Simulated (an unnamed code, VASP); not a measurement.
**InAs: VASP beside the unnamed code**

```
In As
1.0
     4.60763    0.00000    0.00000
    -2.30382    3.99033    0.00000
     0.00000    0.00000    5.99624
In As
2 2
Direct
  0.33333 0.66667 0.25000
  0.66667 0.33333 0.75000
  0.66667 0.33333 0.25000
  0.33333 0.66667 0.75000
```

Alike in both runs: task single point; functional HSE06; k mesh 6 × 6 × 2; occupations fermi-dirac, width 0.02 eV; no spin polarisation.

|  | VASP | unnamed code |
| --- | --- | --- |
| version | VASP 6.6.1 | unnamed code |
| potentials or method | VASP PAW PBE potentials, release 64 (In_d, As) | plane waves, PAW |
| plane-wave cutoff (eV) | 400 | 420 |
| valence electrons in the cell | 36 | 56 |

The unnamed code gave:

| Property | Result |
| --- | --- |
| pressure (GPa) | 0.1 |
| traceless stress, the component that is largest in VASP (GPa) | -0.92 |

Estimate VASP's values.

pressure (GPa): -0.1; traceless stress, the component that is largest in VASP (GPa): -0.90.

The functional is the same, so the differences come from potentials, cutoffs and numerics. VASP's potentials hold 36 valence electrons a cell and the unnamed code's 56, so a difference there can come from the potentials and not from the codes. The unnamed code's warnings: filled band counts differ across k points, stress exchange threshold loose, stress scf threshold loose.

The k mesh is coarse, so the values compare programs but aren't converged.

Run times:

|  | VASP | unnamed code |
| --- | --- | --- |
| wall time | not given | 30 s |
| run on | 1 core | 4 threads |
| processor | Intel Xeon 8259CL | not recorded |
| launch command | `mpirun -np 1 vasp_std > vasp.out` | `dft run input.yaml --threads 4 --pin off --max-ram 3686MiB --backend cpu --events-out ev --progress --plain --runs-dir out` |

Each run was timed once on a shared host, so it is rough. A time includes anything else that the run computed. The unnamed code was a development build. These times show the scale of the cost.
